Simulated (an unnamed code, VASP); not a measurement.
## BiPt: VASP beside the unnamed code

INCAR

```
SYSTEM = BiPt
  PREC = Accurate
  ENCUT = 430
  EDIFF = 1E-8
  ISMEAR = -1
  SIGMA = 0.05
  LREAL = .False.
  LASPH = .True.
  NELM = 120
  ALGO = Normal
  ISIF = 2
  LWAVE = .False.
  LCHARG = .False.
  LEFG = .True.
  NBANDS = 41
  GGA_COMPAT = .False.
```

Contents of KPOINTS:

```
Automatic mesh
0
Gamma
  9 9 6
  0 0 0
```

File POSCAR:

```
BiPt
1.0
    4.3005686192      0.0000000000      0.0000000000
   -2.1502843097      3.7244016749      0.0000000000
    0.0000000000      0.0000000000      5.4716386588
Bi Pt
2 2
Direct
    0.3333333333      0.6666666667      0.2500000000
    0.6666666667      0.3333333333      0.7500000000
    0.0000000000      0.0000000000      0.0000000000
    0.0000000000      0.0000000000      0.5000000000
```

Input for the unnamed code:

```yaml
crystal:
  lattice:
    - [4.3005686192, 0.0, 0.0]
    - [-2.1502843097, 3.7244016749, 0.0]
    - [0.0, 0.0, 5.4716386588]
  atoms:
    - { symbol: Bi, position: [0.3333333333, 0.6666666667, 0.25] }
    - { symbol: Bi, position: [0.6666666667, 0.3333333333, 0.75] }
    - { symbol: Pt, position: [0.0, 0.0, 0.0] }
    - { symbol: Pt, position: [0.0, 0.0, 0.5] }
kpoints:
  mp_grid: { grid: [9, 9, 6] }
scf:
  occupations: { method: fermi_dirac, width: 0.05 }
hamiltonian:
  xc: lda
  pseudopotentials: { kind: paw }
output:
  forces: true
  stress: true
  eigenvalues: true
  efg: { contact_densities: true }
```

Change from the starting cell: volume scaled by 0.99, PAW files.

Alike in both runs: task electric field gradients; functional LDA; k mesh 9 × 9 × 6; occupations fermi-dirac, width 0.05 eV; no spin polarisation.

|  | VASP | unnamed code |
| --- | --- | --- |
| version | VASP 6.6.1 | unnamed code |
| potentials or method | VASP PAW LDA potentials, release 64 (Bi_d, Pt_sv_GW) | PAW with the unnamed code's default frozen-core files, scalar-relativistic |
| plane-wave cutoff (eV) | 430 | 420 |
| valence electrons in the cell | 66 | 66 |

```csv
,VASP,unnamed code,unnamed code less VASP
size of Vzz on the site where it differs most (V/Å²),174.3,112.5,-61.82
```

LDA's correlation is that of Perdew and Zunger in VASP and of Perdew and Wang (1992) in the unnamed code.

Spin-orbit coupling is off throughout.

Time and hardware:

- unnamed code: 9.9 s of wall time on 1 thread of an Arm Neoverse V2, started by `dft run input.yaml --threads 1 --pin off --max-ram 4096MiB --backend cpu --events-out ev --progress --plain --runs-dir out`.

Each run was timed once on a shared host, so it is rough. A run may also have computed things that aren't shown. The unnamed code was a development build.
